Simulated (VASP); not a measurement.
# MnO2 (P-3m1) in VASP: further runs

MnO2 is run at these levels: PBE+U; tasks: single point.

Everything below comes from runs of VASP 6.6.1. Logs are shortened: lines on timing, memory, paths and dates and some standing lists are left out, and cuts for length are marked.

### Step 1. The cell of the first run

Symmetry: P-3m1, No. 164, trigonal system. The conventional cell has a = 2.919 Å, b = 2.919 Å, c = 5.319 Å, α = 90.00°, β = 90.00°, γ = 120.00°. Within 2.6 Å of Mn (site symmetry -3m) lie 6 O at 1.94 Å. Within 2.6 Å of O (site symmetry 3m) lie 3 Mn at 1.94 Å and 3 O at 2.54 Å.

### Step 2. Single point, PBE+U, collinear spin (13.09 Å³/atom)

Input file INCAR:

```
SYSTEM = MnO2
PREC = Accurate
ENCUT = 700
EDIFF = 1E-6
ISMEAR = 0
SIGMA = 0.05
LREAL = .False.
LASPH = .True.
NELM = 200
ALGO = Normal
ISIF = 2
LWAVE = .False.
LCHARG = .False.
ISPIN = 2
MAGMOM = 3.15 -0.15 -0.15
LORBIT = 11
LMAXMIX = 4
LDAU = .True.
LDAUTYPE = 2
LDAUL = 2 -1
LDAUU = 3.9 0
LDAUJ = 0 0
LDAUPRINT = 1
GGA = PE
NBANDS = 24
GGA_COMPAT = .False.
```

Input file KPOINTS:

```
regular mesh
0
Gamma
  10 10 6
  0 0 0
```

Input file POSCAR:

```
MnO2
1.0
    2.9192220346      0.0000000000      0.0000000000
   -1.4596110173      2.5281204413      0.0000000000
    0.0000000000      0.0000000000      5.3194381920
Mn O
1 2
Direct
    0.0000000000      0.0000000000      0.0000000000
    0.3333333333      0.6666666667      0.1790475199
    0.6666666667      0.3333333333      0.8209524801
```

Potentials or basis: VASP PAW PBE potentials, release 64 (Mn_sv, O).

Started as:

```
> cat potpaw_PBE.64/Mn_sv/POTCAR potpaw_PBE.64/O/POTCAR > POTCAR
> mpirun -np 1 vasp_std > vasp.out
```

OUTCAR:

```text
SYSTEM = MnO2
   PREC = Accurate
   ENCUT = 700
   EDIFF = 1E-6
   ISMEAR = 0
   LREAL = .False.
   LASPH = .True.
   NELM = 200
   ISIF = 2
   ISPIN = 2
   LORBIT = 11
   GGA = PE

 ion  position               nearest neighbor table
   1  0.000  0.000  0.000-   2 1.94   3 1.94   3 1.94   2 1.94   3 1.94   2 1.94
   2  0.333  0.667  0.179-   1 1.94   1 1.94   1 1.94
   3  0.667  0.333  0.821-   1 1.94   1 1.94   1 1.94

  LATTYP: Found a hexagonal cell.
 ALAT       =     2.9192220346
 C/A-ratio  =     1.8222108935

  Lattice vectors:

 A1 = (   2.9192220346,   0.0000000000,   0.0000000000)
 A2 = (  -1.4596110173,   2.5281204413,   0.0000000000)
 A3 = (   0.0000000000,   0.0000000000,   5.3194381920)

Analysis of symmetry for initial positions (statically):
=====================================================================
 Subroutine PRICEL returns:
 Original cell was already a primitive cell.

 Routine SETGRP: Setting up the symmetry group for a
 hexagonal supercell.

 Subroutine GETGRP returns: Found 12 space group operations
 (whereof 12 operations were pure point group operations)
 out of a pool of 24 trial point group operations.

The static configuration has the point symmetry D_3d.

Analysis of symmetry for dynamics (positions and initial velocities):
=====================================================================
 Subroutine PRICEL returns:
 Original cell was already a primitive cell.

 Routine SETGRP: Setting up the symmetry group for a
 hexagonal supercell.

 Subroutine GETGRP returns: Found 12 space group operations
 (whereof 12 operations were pure point group operations)
 out of a pool of 24 trial point group operations.

The dynamic configuration has the point symmetry D_3d.

Analysis of structural, dynamic, and magnetic symmetry:
=====================================================================
 Subroutine PRICEL returns:
 Original cell was already a primitive cell.

 Routine SETGRP: Setting up the symmetry group for a
 hexagonal supercell.

 Subroutine GETGRP returns: Found 12 space group operations
 (whereof 12 operations were pure point group operations)
 out of a pool of 24 trial point group operations.

The overall configuration has the point symmetry D_3d.

 Subroutine INISYM returns: Found 12 space group operations
 (whereof 12 operations are pure point group operations),
 and found     1 'primitive' translations

----------------------------------------------------------------------------------------

                                     Primitive cell

  volume of cell :      39.2582

  direct lattice vectors                    reciprocal lattice vectors
     2.919222035  0.000000000  0.000000000     0.342557020  0.197775388  0.000000000
    -1.459611017  2.528120441  0.000000000     0.000000000  0.395550775  0.000000000
     0.000000000  0.000000000  5.319438192     0.000000000  0.000000000  0.187989777

  length of vectors
     2.919222035  2.919222035  5.319438192     0.395550775  0.395550775  0.187989777

  position of ions in fractional coordinates (direct lattice)
     0.000000000  0.000000000  0.000000000
     0.333333333  0.666666667  0.179047520
     0.666666667  0.333333333  0.820952480

  ion indices of the primitive-cell ions
   primitive index   ion index
                 1           1
                 2           2
                 3           3

[... 73 lines left out ...]
   EDIFFG = 0.1E-04   stopping-criterion for IOM
   NSW    =      0    number of steps for IOM
   IBRION =     -1    ionic relax: 0-MD 1-quasi-New 2-CG
   NFREE  =      0    steps in history (QN), initial steepest desc. (CG)
   ISIF   =      2    stress and relaxation
   ISYM   =      2    0-nonsym 1-usesym 2-fastsym
   POTIM  = 0.5000    time-step for ionic-motion
   TEBEG  =    0.0;   TEEND  =   0.0 temperature during run
   PSTRESS=    0.0 pullay stress
   NELECT =      27.0000    total number of electrons
   NUPDOWN=      -1.0000    fix difference up-down
   EMIN   =  10.00;   EMAX   =-10.00  energy-range for DOS
   EFERMI =   0.00;   METHOD = LEGACY
   ISMEAR =     0;   SIGMA  =   0.05  broadening in eV -4-tet -1-fermi 0-gaus
   EFERMI_NEDOS =   21; number of points for ismear=-14 and -15
   IALGO  =     38    algorithm
   IMIX   =      4    mixing-type and parameters
     AMIX     =   0.40;   BMIX     =  1.00
     AMIX_MAG =   1.60;   BMIX_MAG =  1.00
  volume/ion in A,a.u.               =      13.09        88.31
  Fermi-wavevector in a.u.,A,eV,Ry     =   1.445060  2.730767 28.411662  2.088198
  Thomas-Fermi vector in A             =   2.563285
   LORBIT       =     11    0 simple, 1 ext, 2 COOP (PROOUT), +10 PAW based schemes
 LDA+U is selected, type is set to LDAUTYPE =  2
   angular momentum for each species LDAUL =     2   -1
   U (eV)           for each species LDAUU =   3.9  0.0
   J (eV)           for each species LDAUJ =   0.0  0.0
   GGA     = PE    functional components
   LHFCALC =     F    Hartree Fock is set to
   AEXX    =    0.0000 exact exchange contribution
   IVDW    =     0    specifies the selected vdW correction
   LEPSILON=     F    determine dielectric tensor
   LRPA    =     F    only Hartree local field effects (RPA)
 spin polarized calculation
 Gauss-broadening in eV      SIGMA  =   0.05
  energy-cutoff  :      700.00
  volume of cell :       39.26
 maximum number of plane-waves:      1678
 NGX is ok and might be reduce to    28

atom =   1  type =  1  l = 2

 onsite density matrix

spin component  1

  0.7351  0.0000  0.0000  0.2222  0.0000
  0.0000  0.6737  0.0000  0.0000  0.2222
  0.0000  0.0000  0.9284  0.0000  0.0000
  0.2222  0.0000  0.0000  0.6737  0.0000
  0.0000  0.2222  0.0000  0.0000  0.7351

spin component  2

  0.1466 -0.0000 -0.0000 -0.0919  0.0000
 -0.0000  0.1599 -0.0000  0.0000 -0.0919
 -0.0000 -0.0000  0.0607  0.0000  0.0000
 -0.0919  0.0000  0.0000  0.1599 -0.0000
  0.0000 -0.0919  0.0000 -0.0000  0.1466

 occupancies and eigenvectors

  o =  0.0607  v =  0.0000  0.0000  0.0000  0.0000  0.0000 -0.0000  0.0000 -1.0000 -0.0000  0.0000      0.0000  0.0000  0.0000  0.0000  0.0000  0.0000  0.0000  0.0000  0.0000  0.0000
  o =  0.0612  v =  0.0000  0.0000  0.0000  0.0000  0.0000 -0.7323 -0.0000 -0.0000 -0.6809 -0.0000      0.0000  0.0000  0.0000  0.0000  0.0000  0.0000  0.0000  0.0000  0.0000  0.0000
  o =  0.0612  v =  0.0000  0.0000  0.0000  0.0000  0.0000  0.0000 -0.6809 -0.0000  0.0000 -0.7323      0.0000  0.0000  0.0000  0.0000  0.0000  0.0000  0.0000  0.0000  0.0000  0.0000
  o =  0.2454  v =  0.0000  0.0000  0.0000  0.0000  0.0000  0.6809 -0.0000 -0.0000 -0.7323  0.0000      0.0000  0.0000  0.0000  0.0000  0.0000  0.0000  0.0000  0.0000  0.0000  0.0000
  o =  0.2454  v =  0.0000  0.0000  0.0000  0.0000  0.0000  0.0000  0.7323 -0.0000 -0.0000 -0.6809      0.0000  0.0000  0.0000  0.0000  0.0000  0.0000  0.0000  0.0000  0.0000  0.0000
  o =  0.4801  v = -0.6569  0.0000  0.0000  0.7540  0.0000  0.0000  0.0000  0.0000  0.0000  0.0000      0.0000  0.0000  0.0000  0.0000  0.0000  0.0000  0.0000  0.0000  0.0000  0.0000
  o =  0.4801  v =  0.0000 -0.7540 -0.0000 -0.0000  0.6569  0.0000  0.0000  0.0000  0.0000  0.0000      0.0000  0.0000  0.0000  0.0000  0.0000  0.0000  0.0000  0.0000  0.0000  0.0000
  o =  0.9284  v =  0.0000 -0.0000  1.0000 -0.0000 -0.0000  0.0000  0.0000  0.0000  0.0000  0.0000      0.0000  0.0000  0.0000  0.0000  0.0000  0.0000  0.0000  0.0000  0.0000  0.0000
  o =  0.9287  v = -0.7540  0.0000 -0.0000 -0.6569  0.0000  0.0000  0.0000  0.0000  0.0000  0.0000      0.0000  0.0000  0.0000  0.0000  0.0000  0.0000  0.0000  0.0000  0.0000  0.0000
  o =  0.9287  v =  0.0000  0.6569  0.0000  0.0000  0.7540  0.0000  0.0000  0.0000  0.0000  0.0000      0.0000  0.0000  0.0000  0.0000  0.0000  0.0000  0.0000  0.0000  0.0000  0.0000

 number of electron      27.0000003 magnetization       3.0000557

 Free energy of the ion-electron system (eV)
  ---------------------------------------------------
  ext. energy  EPLUGINS =         0.00000000
  ---------------------------------------------------
  free energy    TOTEN  =       -21.43871067 eV

  energy without entropy =      -21.43871067  energy(sigma->0) =      -21.43871067

 E-fermi :   2.0872     XC(G=0):  -9.5891

 val. band max:        1.6830234194   @ k =   0.2000   0.1000   0.0000
 cond. band min:       3.6467755997   @ k =   0.0000   0.3000   0.3333
 fundamental gap:      1.9637521803
 Fermi energy:         2.0871687018

 spin component 1

 k-point     1 :       0.0000    0.0000    0.0000
  band No.  band energies     occupation
      1     -79.7627      1.00000
      2     -48.3924      1.00000
      3     -48.3880      1.00000
      4     -48.3880      1.00000
      5     -16.6861      1.00000
      6     -14.5716      1.00000
[... 1289 lines left out ...]
     23      19.5585      0.00000
     24      23.0143      0.00000

 [... further k-points ...]

------------------------ aborting loop because EDIFF is reached ----------------------------------------

  FORCE on cell =-STRESS in cart. coord.  units (eV):
  Direction    XX          YY          ZZ          XY          YZ          ZX
  --------------------------------------------------------------------------------------
  -------------------------------------------------------------------------------------
  Total       -0.4705503     -0.4705503     -0.1987262     -0.0000000      0.0000000      0.0000000
  in kB      -19.2037473    -19.2037473     -8.1102641     -0.0000000      0.0000000      0.0000000
  external PRESSURE =     -15.5059196 kB  Pullay stress =       0.0000000 kB

 VOLUME and BASIS-vectors are now :
 -----------------------------------------------------------------------------
  energy-cutoff  :      700.00
  volume of cell :       39.26
      direct lattice vectors                 reciprocal lattice vectors
     2.919222035  0.000000000  0.000000000     0.342557020  0.197775388  0.000000000
    -1.459611017  2.528120441  0.000000000     0.000000000  0.395550775  0.000000000
     0.000000000  0.000000000  5.319438192     0.000000000  0.000000000  0.187989777

 POSITION                                       TOTAL-FORCE (eV/Angst)
 -----------------------------------------------------------------------------------
      0.00000      0.00000      0.00000        -0.000000      0.000000     -0.000000
     -0.00000      1.68541      0.95243         0.000000      0.000000     -0.074850
      1.45961      0.84271      4.36701        -0.000000      0.000000      0.074850
 -----------------------------------------------------------------------------------
    total drift:                               -0.000000     -0.000000      0.000000

  FREE ENERGIE OF THE ION-ELECTRON SYSTEM (eV)
  ---------------------------------------------------
  free  energy   TOTEN  =       -21.4387106719 eV

  energy  without entropy=      -21.4387106719  energy(sigma->0) =      -21.43871067

 total charge

# of ion       s       p       d       tot
------------------------------------------
    1        2.199   6.103   4.396  12.698
    2        1.576   3.413   0.000   4.989
    3        1.576   3.413   0.000   4.989
--------------------------------------------------
tot          5.352  12.928   4.396  22.676

 magnetization (x)

# of ion       s       p       d       tot
------------------------------------------
    1        0.025   0.019   3.064   3.108
    2        0.002  -0.105   0.000  -0.103
    3        0.002  -0.105   0.000  -0.103
--------------------------------------------------
tot          0.029  -0.191   3.064   2.902
```

It took 4.8 min on 1 thread of AMD EPYC 7R13 (Zen 3), shared host; peak memory 0.28 GiB.

What came out:

| Property | Result |
| --- | --- |
| Free energy | -21.4387 eV |
| Pressure | -1.6 GPa |
| Largest force | 0.075 eV/Å |
| Band gap on the k mesh | 1.96 eV (least direct gap 2.14 eV) |
| Net moment | 3.00 μB per cell |
| Site moments | Mn +3.11; O -0.10 μB |
| Valence electrons inside the program's atomic spheres | Mn 12.70; O 4.99 |

Forces in eV/Å, atoms in the order of the input:
```
Mn   0.000  0.000  0.000
O    0.000  0.000 -0.075
O    0.000  0.000  0.075
```

Stress tensor (GPa, compression positive):
```
-1.92  0.00  0.00
 0.00 -1.92  0.00
 0.00  0.00 -0.81
```

Eigenvalues of the final occupation matrices:
| site | spin | trace | eigenvalues |
| --- | --- | --- | --- |
| site 1 d | 1 | 3.75 | 0.48 0.48 0.93 0.93 0.93 |
| site 1 d | 2 | 0.67 | 0.06 0.06 0.06 0.25 0.25 |

Caveat: a cell with one magnetic atom can't hold antiferromagnetic order, which such compounds often take. A k mesh can miss the band edges.

### Step 3. Single point, PBE+U, collinear spin (10.42 Å³/atom)

This run uses another cell than the first one, of 10.42 Å³/atom.

INCAR, as its differences from that of step 2:

```diff
@@ -14,3 +14,3 @@
 ISPIN = 2
-MAGMOM = 3.15 -0.15 -0.15
+MAGMOM = 3.11 -0.14 -0.14
 LORBIT = 11
```

Input file KPOINTS:

```
Automatic mesh
0
Gamma
  10 10 6
  0 0 0
```

Input file POSCAR:

```
MnO2
1.0
    2.8963251340      0.0000000000      0.0000000000
   -1.4481625670      2.5082911437      0.0000000000
    0.0000000000      0.0000000000      4.3012361603
Mn O
1 2
Direct
    0.0000000000      0.0000000000      0.0000000000
    0.3333333333      0.6666666667      0.2213764285
    0.6666666667      0.3333333333      0.7786235715
```

Potentials or basis: VASP PAW PBE potentials, release 64 (Mn_sv, O).

Started as:

```
> cat potpaw_PBE.64/Mn_sv/POTCAR potpaw_PBE.64/O/POTCAR > POTCAR
> mpirun -np 1 vasp_std > vasp.out
```

It took 1.9 min on 1 thread of Intel Xeon Platinum 8488C (Sapphire Rapids), shared host; peak memory 0.27 GiB.

It converged, with:

```yaml
Free_energy: -21.3570 eV
Pressure: 3.3 GPa
Largest_force: 0.091 eV/Å
Band_gap_on_the_k_mesh: 1.57 eV (least direct gap 1.81 eV)
Net_moment: 3.00 μB per cell
Site_moments: Mn +3.08; O -0.09 μB
Valence_electrons_inside_the_program's_atomic_spheres: Mn 12.72; O 5.00
```

Forces on the atoms (eV/Å):
```
Mn   0.000  0.000  0.000
O    0.000  0.000 -0.091
O    0.000  0.000  0.091
```

Stress tensor (GPa, compression positive):
```
2.65 0.00 0.00
0.00 2.65 0.00
0.00 0.00 4.64
```

Levels at points of the mesh, in eV from the valence-band top:
Spin up:
```
           k point  band 11  band 12  band 13  band 14  band 15  band 16  band 17  band 18  band 19  band 20
(0.00, 0.00, 0.00)    -3.63    -1.18    -0.77    -0.77    -0.12     2.99     2.99     7.54    10.60    16.63
(0.50, 0.00, 0.00)    -3.25    -2.79    -2.42    -1.93    -1.50     2.21     2.98    12.13    13.01    14.71
(0.00, 0.00, 0.50)    -3.65    -1.97    -0.87    -0.87    -0.49     3.11     3.11     9.85     9.87    15.50
(0.50, 0.00, 0.50)    -3.26    -2.62    -2.20    -1.89    -0.91     2.26     2.79    11.22    13.43    14.58
```
Spin down:
```tsv
k point	band 9	band 10	band 11	band 12	band 13	band 14	band 15	band 16
(0.00, 0.00, 0.00)	-4.23	-0.94	-0.94	-0.23	2.61	2.61	3.98	4.98
(0.50, 0.00, 0.00)	-3.36	-2.50	-2.42	-1.99	2.66	3.32	3.54	4.52
(0.00, 0.00, 0.50)	-3.51	-2.08	-1.04	-1.04	2.59	2.59	4.03	5.07
(0.50, 0.00, 0.50)	-3.52	-2.28	-2.18	-0.97	2.75	3.29	3.56	4.48
```

Eigenvalues of the final occupation matrices:
```
    site  spin  trace               eigenvalues
site 1 d     1   3.74  0.48 0.48 0.93 0.93 0.93
site 1 d     2   0.69  0.06 0.06 0.06 0.25 0.25
```

Caveat: the cell stands under pressure; a cell with one magnetic atom can't hold antiferromagnetic order, which such compounds often take. A k mesh can miss the band edges.

### Step 4. Single point, PBE+U, collinear spin, ferromagnetic start

This run uses another cell than the first one, of 9.51 Å³/atom.

Input file INCAR:

```
PREC = Accurate
ENCUT = 700
EDIFF = 1E-6
ISMEAR = 0
SIGMA = 0.05
LREAL = F
LASPH = T
NELM = 200
ALGO = Normal
ISIF = 2
LWAVE = F
LCHARG = T
ISPIN = 2
MAGMOM = 3.03 0 0
LORBIT = 11
LMAXMIX = 4
LDAU = T
LDAUTYPE = 2
LDAUL = 2 -1
LDAUU = 3.9 0
LDAUJ = 0 0
LDAUPRINT = 1
GGA = PE
LELF = T
LVHAR = T
NBANDS = 24
GGA_COMPAT = F
```

Input file KPOINTS:

```
regular mesh
0
Gamma
  10 10 6
```

Input file POSCAR:

```
MnO2
1.0
    2.8604928017      0.0000000000      0.0000000000
   -1.4302464008      2.4772594337      0.0000000000
    0.0000000000      0.0000000000      4.0258156148
Mn O
1 2
Direct
    0.0000000000      0.0000000000      0.0000000000
    0.3333333333      0.6666666667      0.2363162220
    0.6666666667      0.3333333333      0.7636837780
```

Started as:

```
> cat potpaw_PBE.64/Mn_sv/POTCAR potpaw_PBE.64/O/POTCAR > POTCAR
> mpirun -np 1 vasp_std > vasp.out
```

Wall time 2.8 min (1 thread of Intel Xeon Platinum 8259CL at 2.50GHz (Skylake/Cascade Lake), shared host); peak memory 0.27 GiB.

Results (log left out):

| Item | Value |
| --- | --- |
| Free energy | -21.2026 eV |
| Pressure | 12.5 GPa |
| Largest force | 0.064 eV/Å |
| Band gap on the k mesh | 1.51 eV (least direct gap 1.78 eV) |
| Net moment | 3.00 μB per cell |
| Site moments | Mn +3.04; O -0.07 μB |
| Valence electrons inside the program's atomic spheres | Mn 12.75; O 5.02 |

Forces in eV/Å, atoms in the order of the input:
```
Mn   0.000  0.000  0.000
O    0.000  0.000 -0.064
O    0.000  0.000  0.064
```

Stress tensor (GPa, compression positive):
```
12.01  0.00  0.00
 0.00 12.01  0.00
 0.00  0.00 13.39
```

Levels at points of the mesh, in eV from the valence-band top:
Spin up:
| k point | band 12 | band 13 | band 14 | band 15 | band 16 | band 17 | band 18 | band 19 |
| --- | --- | --- | --- | --- | --- | --- | --- | --- |
| (0.00, 0.00, 0.00) | -1.39 | -0.95 | -0.95 | -0.02 | 2.90 | 2.90 | 7.86 | 10.54 |
| (0.50, 0.00, 0.00) | -2.96 | -2.77 | -2.49 | -1.55 | 2.19 | 3.02 | 12.32 | 13.10 |
| (0.00, 0.00, 0.50) | -2.50 | -1.15 | -1.15 | -0.51 | 3.13 | 3.13 | 10.20 | 10.34 |
| (0.50, 0.00, 0.50) | -2.71 | -2.35 | -2.14 | -0.95 | 2.30 | 2.68 | 11.16 | 13.93 |
Spin down:
```tsv
k point	band 10	band 11	band 12	band 13	band 14	band 15
(0.00, 0.00, 0.00)	-1.08	-1.08	-0.08	2.40	2.40	3.81
(0.50, 0.00, 0.00)	-2.81	-2.79	-2.51	2.39	3.16	3.40
(0.00, 0.00, 0.50)	-2.58	-1.29	-1.29	2.36	2.36	3.88
(0.50, 0.00, 0.50)	-2.39	-2.38	-0.96	2.55	3.12	3.43
```

Eigenvalues of the final occupation matrices:
| site | spin | trace | eigenvalues |
| --- | --- | --- | --- |
| site 1 d | 1 | 3.73 | 0.47 0.47 0.93 0.93 0.93 |
| site 1 d | 2 | 0.72 | 0.07 0.07 0.07 0.26 0.26 |

Caveat: the cell stands under pressure; a cell with one magnetic atom can't hold antiferromagnetic order, which such compounds often take. The state reached can hang on the start; a lower one may exist.

### Step 5. The runs side by side

| spin | cell | gap on the mesh (eV) | pressure (GPa) | moment (μB) | largest force (eV/Å) |
| --- | --- | --- | --- | --- | --- |
| collinear | a = 2.919, b = 2.919, c = 5.319 Å, angles 90.0, 90.0, 120.0°, 3 atoms, atomic positions A | 1.96 | -1.6 | 3.00 | 0.07 |
| collinear | a = 2.896, b = 2.896, c = 4.301 Å, angles 90.0, 90.0, 120.0°, 3 atoms, atomic positions B | 1.57 | 3.3 | 3.00 | 0.09 |
| collinear, ferromagnetic start | a = 2.860, b = 2.860, c = 4.026 Å, angles 90.0, 90.0, 120.0°, 3 atoms, atomic positions C | 1.51 | 12.5 | 3.00 | 0.06 |

Alike in all rows: task single point; level PBE+U; potentials or basis VASP PAW PBE potentials, release 64 (Mn_sv, O); Mn d U = 3.9 eV; k mesh 10 × 10 × 6; cutoff (eV) 700; smearing gaussian 0.05 eV.

Caveats: a cell with one magnetic atom can't hold antiferromagnetic order, which such compounds often take; the cell stands under pressure (at least some runs).

Absolute energies hang on the potentials; compare differences alone.
